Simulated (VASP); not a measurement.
CO:

```
C O
1.0
     4.46910    0.00000    0.00000
    -2.23455    3.87035    0.00000
     0.00000    0.00000    7.76413
C O
2 2
Direct
  0.33333 0.66667 0.11796
  0.66667 0.33333 0.61796
  0.33333 0.66667 0.26414
  0.66667 0.33333 0.76414
```

| Item | Value |
| --- | --- |
| Program | VASP 6.6.1 |
| Task | relaxation of cell and atoms |
| Functional | PBE |
| Potentials or basis | VASP PAW PBE potentials, release 64 (C, O) |
| Cutoff | 600 eV |
| k mesh | 6 × 6 × 4 |
| Occupations | gaussian, width 0.02 eV |
| Spin | no spin polarisation |

At the start: pressure 0.7 GPa; volume 33.57 Å³/atom.

Q: Where does the relaxation end?

A: Over 23 steps the energy falls by 4.6 meV/atom and the volume is 28.68 Å³/atom (-14.6 %); space group P6_3mc (No. 186, to 0.1 Å) before and after.

The path:
```tsv
step	energy change (eV)	largest force (eV/Å)	pressure (GPa)	volume (Å³)
1	0.0000	0.9182	0.69	134.30
2	1.0420	8.4159	-8.32	137.09
3	-0.0065	0.2027	-0.32	134.49
4	-0.0070	0.0313	-0.17	134.45
5	-0.0070	0.0135	-0.13	134.44
6	-0.0070	0.0269	-0.11	134.44
7	-0.0073	0.0265	-0.11	134.04
8	-0.0084	0.0270	-0.11	132.84
9	-0.0104	0.0348	-0.10	130.46
10	-0.0140	0.0773	-0.03	125.80
11	-0.0176	0.2744	0.26	116.80
12	-0.0177	0.2534	0.24	116.72
13	-0.0180	0.1898	0.17	116.47
14	-0.0184	0.0640	0.05	115.97
15	-0.0181	0.1827	-0.19	114.98
16	-0.0184	0.0151	-0.03	115.65
17	-0.0184	0.0154	-0.03	115.63
18	-0.0184	0.0163	-0.03	115.58
19	-0.0184	0.0179	-0.03	115.46
20	-0.0184	0.0202	-0.03	115.23
21	-0.0184	0.0255	-0.02	114.78
22	-0.0184	0.0378	0.04	114.60
23	-0.0184	0.0058	0.00	114.72
```

Final structure:
```yaml
crystal:
  lattice:
    - [4.26101, 0.00000, 0.00000]
    - [-2.13050, 3.69014, 0.00000]
    - [0.00000, 0.00000, 7.29620]
  atoms:
    - { symbol: C, position: [0.33333, 0.66667, 0.11275] }
    - { symbol: C, position: [0.66667, 0.33333, 0.61275] }
    - { symbol: O, position: [0.33333, 0.66667, 0.26935] }
    - { symbol: O, position: [0.66667, 0.33333, 0.76935] }
```

Caveat: this functional lacks dispersion, which holds the molecules together, so the pressure and a relaxed volume are unreliable.

A run of the PBE cell relaxation behind this (4 atoms in its input) took 5.9 min on one MPI rank of Intel Xeon Platinum 8488C (Sapphire Rapids). Launch command: `mpirun -np 1 vasp_std > vasp.out`. The host was shared with other jobs, which can slow a run.
